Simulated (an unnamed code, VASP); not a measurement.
## SrCl2 in VASP and in the unnamed code

The input POSCAR:

```
SrCl2
1.0
    2.0857437679      1.2042047259      6.1350482845
   -2.0857437679      1.2042047259      6.1350482845
    0.0000000000     -2.4084094518      6.1350482845
Sr Cl
1 2
Direct
    0.0002014275      0.0002014275      0.0002014275
    0.4227725673      0.4227725673      0.4227725673
    0.2436926719      0.2436926719      0.2436926719
```

The input INCAR.step1:

```
PREC = Accurate ; ENCUT = 400
EDIFF = 1E-5 ; ISMEAR = 0
SIGMA = 0.01 ; LREAL = F
LASPH = T ; NELM = 120
ALGO = Normal ; ISIF = 2
LWAVE = T ; LCHARG = F
GGA = PE ; NBANDS = 19
GGA_COMPAT = F
```

File INCAR.step2:

```
PREC = Accurate ; ENCUT = 400
EDIFF = 1E-6 ; ISMEAR = 0
SIGMA = 0.01 ; LREAL = F
LASPH = T ; NELM = 120
ALGO = Normal ; ISIF = 2
LWAVE = F ; LCHARG = F
GGA = PE ; LHFCALC = T
AEXX = 0.35 ; HFSCREEN = 0.2078
PRECFOCK = Normal ; ISTART = 1
NBANDS = 19 ; GGA_COMPAT = F
```

Contents of KPOINTS:

```
regular mesh
0
Gamma
  4 4 4
```

Input for the unnamed code:

```yaml
crystal:
  lattice:
    - [2.0857437679, 1.2042047259, 6.1350482845]
    - [-2.0857437679, 1.2042047259, 6.1350482845]
    - [0.0, -2.4084094518, 6.1350482845]
  atoms:
    - { symbol: Sr, position: [0.0002014275, 0.0002014275, 0.0002014275] }
    - { symbol: Cl, position: [0.4227725673, 0.4227725673, 0.4227725673] }
    - { symbol: Cl, position: [0.2436926719, 0.2436926719, 0.2436926719] }
kpoints:
  mp_grid: { grid: [4, 4, 4] }
hamiltonian:
  xc:
    exchange: pbe
    correlation: pbe
    exx: { coeff: 0.35, omega: 0.2078 }
scf:
  occupations: { method: fixed }
  n_extra_bands: 4
output:
  forces: true
  stress: true
  eigenvalues: true
```

Alike in both runs: task single point; functional PBE-based screened hybrid with a share of 0.35 of exact exchange and HFSCREEN = 0.2078; k mesh 4 × 4 × 4; no spin polarisation.

```csv
,VASP,unnamed code
version,VASP 6.6.1,unnamed code
potentials or method,"VASP PAW PBE potentials, release 64 (Sr_sv, Cl)",plane waves
plane-wave cutoff (eV),400,420
occupations,"gaussian, width 0.01 eV",fixed
valence electrons in the cell,24,24
```

```csv
,VASP,unnamed code,unnamed code less VASP
gap on the k mesh at the Fermi level (eV),6.08,6.08,-0.007
pressure (GPa),0.6,0.6,-0.03
"traceless stress, the component that is largest in VASP (GPa)",-0.27,-0.25,+0.013
rms of the force components (eV/Å),0.055,0.064,+0.0096
```

VASP's potentials were made for PBE, not for PBE-based screened hybrid. Atom by atom the forces differ by 0.010 eV/Å (rms over components). The unnamed code's warnings: stress exchange threshold loose, stress scf threshold loose.

The k mesh is coarse, so the values compare programs but aren't converged.

Cost of the runs:

|  | VASP | unnamed code |
| --- | --- | --- |
| wall time | not given | 25 s |
| run on | 1 core | 4 threads |
| processor | Intel Xeon Platinum 8259CL (Skylake/Cascade Lake) | Arm Neoverse N1 |
| launch command | `mpirun -np 1 vasp_std > vasp.out` | `dft run input.yaml --threads 4 --pin off --max-ram 3686MiB --backend cpu --events-out ev --progress --plain --runs-dir out` |

Each run was timed once on a shared host, so it is rough. A run may also have computed things that aren't shown. The unnamed code was a development build.
